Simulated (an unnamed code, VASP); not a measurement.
## One calculation of Be3CdS2, two programs

```xyz
6
Lattice="5.2250 0.0000 0.0000 0.0000 5.2250 0.0000 0.0000 0.0000 3.9197" Properties=species:S:1:pos:R:3 pbc="T T T"
Be    0.0000    0.0000    0.0000
Be    0.0000    2.6125    1.9598
Be    2.6125    0.0000    1.9598
Cd    2.6125    2.6125    0.0000
S     0.0000    2.6125    0.0000
S     2.6125    0.0000    0.0000
```

Alike in both runs: functional PBE; k mesh 8 × 8 × 10; occupations gaussian, width 0.1 eV; no spin polarisation.

The unnamed code relaxed the structure, and its values are those at the end. VASP's run is a single point on that final structure, the one shown.

|  | VASP | unnamed code |
| --- | --- | --- |
| version | VASP 6.6.1 | unnamed code |
| potentials or method | VASP PAW PBE potentials, release 64 (Be, Cd_sv_GW, S) | scalar-relativistic, plane waves, PAW |
| plane-wave cutoff (eV) | 630 | 420 |
| valence electrons in the cell | 38 | 38 |

```csv
,VASP,unnamed code,unnamed code less VASP
gap on the k mesh at the Fermi level (eV),none,none,-
pressure (GPa),0.0,0.0,+0.04
```

A gap of «none» marks a metal or a gap that the smearing closes. The functional is the same, so the differences come from potentials, cutoffs and numerics.

Cost of the runs:

- unnamed code: 58 s of wall time on 1 thread of an Intel Xeon at 2.7 GHz, started by `dft run input.yaml --threads 1 --pin off --max-ram 2560MiB --backend cpu --events-out ev --progress --plain --runs-dir out`.

Each time is that of a single run on a host shared with other jobs, which can slow it. The unnamed code's time covers its whole relaxation, of 5 steps. The unnamed code was a development build. These times show the scale of the cost.
